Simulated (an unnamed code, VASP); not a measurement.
**One calculation of Mn, two programs**

INCAR

```
ALGO = Normal ; EDIFF = 1E-7
EDIFFG = -0.01 ; ENCUT = 500
GGA = PS ; GGA_COMPAT = False
IBRION = 2 ; ISIF = 3
ISMEAR = -1 ; LASPH = True
LCHARG = False ; LREAL = False
LWAVE = False ; NELM = 120
NELMIN = 4 ; NSW = 80
PREC = Accurate ; SIGMA = 0.1
```

File KPOINTS:

```
k-points
0
Gamma
  13 13 13
```

Contents of POSCAR:

```
Mn
1.0
    2.3324620846      0.0000000000      0.0000000000
    0.0000000000      2.3324620846      0.0000000000
    0.0000000000      0.0000000000      2.3324620846
Mn
1
Direct
    0.0000000000      0.0000000000      0.0000000000
```

Input for the unnamed code:

```yaml
crystal:
  lattice:
    - [2.3324620846, 0.0, 0.0]
    - [0.0, 2.3324620846, 0.0]
    - [0.0, 0.0, 2.3324620846]
  atoms:
    - { symbol: Mn, position: [0.0, 0.0, 0.0] }
hamiltonian:
  xc: pbesol
  pseudopotentials:
    kind: paw
    paw:
      Mn: "pseudopotentials/Mn.paw"
basis:
  ecutwfc: 420
  fft_grid_basis: typed
kpoints:
  mp_grid: { grid: [13, 13, 13], shift: [0, 0, 0] }
magnetization:
  spin_polarized: false
scf:
  occupations: { method: fermi_dirac, width: 0.1 }
relax:
  max_steps: 60
  f_tol: 0.01
  cell: {}
```

Alike in both runs: task relaxation of cell and atoms; functional PBEsol; k mesh 13 × 13 × 13; occupations fermi-dirac, width 0.1 eV; no spin polarisation.

|  | VASP | unnamed code |
| --- | --- | --- |
| version | VASP 6.6.1 | unnamed code |
| potentials or method | VASP PAW PBE potentials, release 64 (Mn_pv) | plane waves (420 eV) with PAW, scalar-relativistic |
| plane-wave cutoff (eV) | 500 | 420 |
| valence electrons in the cell | 13 | 15 |

VASP gave:

```
relaxed volume (Å³/atom)                                                      : 11.46
relaxed length of the cell vector where the two differ most in proportion (Å) : 2.255
```

Task: Which values does the unnamed code return?

Result: Relaxed volume (Å³/atom): 11.44; relaxed length of the cell vector where the two differ most in proportion (Å): 2.253.

VASP's potentials were made for PBE, not for PBEsol, and the unnamed code warns of the same on its side. VASP's potentials hold 13 valence electrons a cell and the unnamed code's 15, so a difference there can come from the potentials and not from the codes.
